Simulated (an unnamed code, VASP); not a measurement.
# One calculation of SnO, two programs

Contents of INCAR:

```
SYSTEM = SnO
PREC = Accurate
ENCUT = 600
EDIFF = 1E-7
ISMEAR = 0
SIGMA = 0.02
LREAL = .FALSE.
LASPH = .TRUE.
NELM = 80
ALGO = Normal
ISIF = 3
LWAVE = .FALSE.
LCHARG = .FALSE.
GGA = PE
IBRION = 2
NSW = 100
EDIFFG = -0.01
```

The input KPOINTS:

```
regular mesh
0
G
  10 10 8
  0 0 0
```

POSCAR

```
SnO
1.0
    3.8661367201      0.0000000000      0.0000000000
    0.0000000000      3.8661367201      0.0000000000
    0.0000000000      0.0000000000      5.1402073780
Sn O
2 2
Direct
    0.5000000000      0.0000000000      0.7258536862
    0.0000000000      0.5000000000      0.2741463138
    0.5000000000      0.5000000000      0.5000000000
    0.0000000000      0.0000000000      0.5000000000
```

Input for the unnamed code:

```yaml
crystal:
  lattice:
    - [3.8661367201, 0.0, 0.0]
    - [0.0, 3.8661367201, 0.0]
    - [0.0, 0.0, 5.140207378]
  atoms:
    - { symbol: Sn, position: [0.5, 0.0, 0.7258536862] }
    - { symbol: Sn, position: [0.0, 0.5, 0.2741463138] }
    - { symbol: O, position: [0.5, 0.5, 0.5] }
    - { symbol: O, position: [0.0, 0.0, 0.5] }
basis:
  ecutwfc: 420
kpoints:
  mp_grid: { grid: [10, 10, 8] }
hamiltonian:
  xc: pbe
scf:
  occupations: { method: gaussian, width: 0.02 }
output:
  forces: true
  stress: true
  eigenvalues: true
relax:
  adjacent_minimum: "off"
  f_tol: 0.01
  max_steps: 80
  cell: { stress_tol: 0.05 }
```

Alike in both runs: task relaxation of cell and atoms; functional PBE; k mesh 10 × 10 × 8; occupations gaussian, width 0.02 eV; no spin polarisation.

|  | VASP | unnamed code |
| --- | --- | --- |
| version | VASP 6.6.1 | unnamed code |
| potentials or method | VASP PAW PBE potentials, release 64 (Sn_d, O) | scalar-relativistic, plane waves, PAW |
| plane-wave cutoff (eV) | 600 | 420 |
| valence electrons in the cell | 40 | 40 |

```csv
,VASP,unnamed code,unnamed code less VASP
"gap on the k mesh at the Fermi level, each at its own relaxed structure (eV)",0.43,0.51,+0.083
relaxed volume (Å³/atom),18.79,18.99,+0.196
relaxed length of the cell vector where the two differ most in proportion (Å),5.029,5.078,+0.0487
```

How long it took:

|  | unnamed code | VASP |
| --- | --- | --- |
| wall time | 63 s | not given |
| run on | 1 thread | 1 core |
| processor | Intel Xeon Platinum 8375C (Ice Lake) | Intel Xeon 6975P-C (Granite Rapids) |
| launch command | `dft run input.yaml --threads 1 --pin off --max-ram 2560MiB --backend cpu --events-out ev --progress --plain --runs-dir out` | `mpirun -np 1 vasp_std > vasp.out` |

Each time is that of a single run on a host shared with other jobs, which can slow it. The unnamed code's time covers its whole relaxation, of 6 steps. The unnamed code was a development build. These times show the scale of the cost.
